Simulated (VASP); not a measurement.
## MgH2: single point with PBE

The system is MgH2.

```
CELL_PARAMETERS angstrom
3.99942 0.00000 0.00000
0.00000 3.99942 0.00000
0.00000 0.00000 3.99942
ATOMIC_POSITIONS crystal
Mg 0.00000 0.00000 0.00000
H 0.50000 0.00000 0.00000
H 0.00000 0.50000 0.00000
```

This cell differs from its parent crystal: atoms taken out.

```
Program                : VASP 6.6.1
Task                   : single point
Functional             : PBE
Potentials or basis    : VASP PAW PBE potentials, release 64 (Mg, H)
Cutoff                 : 600 eV
k mesh                 : 4 × 4 × 4
Occupations            : gaussian, width 0.1 eV
Spin                   : no spin polarisation
Dipole correction      : no
Further INCAR settings : ALGO = Normal; EDIFF = 1e-06; NBANDS = 9
```

* Pressure: -3.9 GPa
* Band gap on the k mesh: 0.68 eV (least direct gap 0.85 eV)

Stress tensor (GPa, compression positive):
```
-6.38  0.00  0.00
 0.00 -6.38  0.00
 0.00  0.00  1.00
```

Levels at points of the mesh, in eV from the valence-band top:
```csv
k point,band 1,band 2,band 3,band 4,band 5,band 6,band 7
"(0.00, 0.00, 0.00)",-4.90,-0.21,4.66,5.84,5.84,5.92,8.72
"(0.50, 0.00, 0.00)",-3.31,-2.63,4.05,6.95,7.05,7.24,9.31
"(0.00, 0.00, 0.50)",-4.24,0.00,0.85,6.83,6.83,9.33,10.07
"(0.50, 0.50, 0.00)",-2.18,-2.18,0.68,4.31,8.67,9.63,9.63
"(0.00, 0.50, 0.50)",-2.69,-2.17,2.30,4.29,6.28,7.97,9.36
"(0.50, 0.50, 0.50)",-1.81,-1.81,2.32,3.77,5.61,5.61,5.63
```

Wall time 5.7 s on 1 thread of Intel(R) Xeon(R) Processor (Emerald Rapids), on a shared host, peak memory 0.18 GiB.

Caveat: the cell differs from its parent crystal (atoms taken out); the stress differs along the axes, from -6 to 1 GPa. A k mesh can miss the band edges.
